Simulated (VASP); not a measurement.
Write the native input for VASP 6.6.1 that does the following.

* Task: single point
* Functional: LDA
* Potentials or basis: VASP PAW LDA potentials, release 64 (Ba_sv)
* Cutoff: 500 eV
* k mesh: 12 × 12 × 12
* Occupations: gaussian, width 0.1 eV
* Spin: no spin polarisation
* Dipole correction: no
* Further INCAR settings: ALGO = Normal; EDIFF = 1e-06; NBANDS = 11

The structure of Ba lies in POSCAR:

```
Ba
1.0
   -2.3757001088      2.3757001088      2.3757001088
    2.3757001088     -2.3757001088      2.3757001088
    2.3757001088      2.3757001088     -2.3757001088
Ba
1
Direct
    0.0000000000      0.0000000000      0.0000000000
```

The input as run:

INCAR

```
PREC = Accurate
ENCUT = 500
EDIFF = 1E-6
ISMEAR = 0
SIGMA = 0.1
LREAL = F
LASPH = T
NELM = 120
ALGO = Normal
ISIF = 2
LWAVE = F
LCHARG = F
NBANDS = 11
GGA_COMPAT = F
```

KPOINTS

```
Automatic mesh
0
Gamma
  12 12 12
```

Potentials or basis: VASP PAW LDA potentials, release 64 (Ba_sv).

Run with:

```sh
$ cat potpaw_LDA.64/Ba_sv/POTCAR > POTCAR
$ mpirun -np 1 vasp_std > vasp.out
```

It gave:

| Quantity | Value |
| --- | --- |
| Pressure | 0.1 GPa |
| Band gap on the k mesh | zero (bands 5 and 6 overlap by 1.48 eV) |

Caveat: spin-orbit coupling is left out, which moves the levels of the heavy elements.

It took 21 s on 1 thread of Intel Xeon 8481C (shared host), peak memory 0.17 GiB.
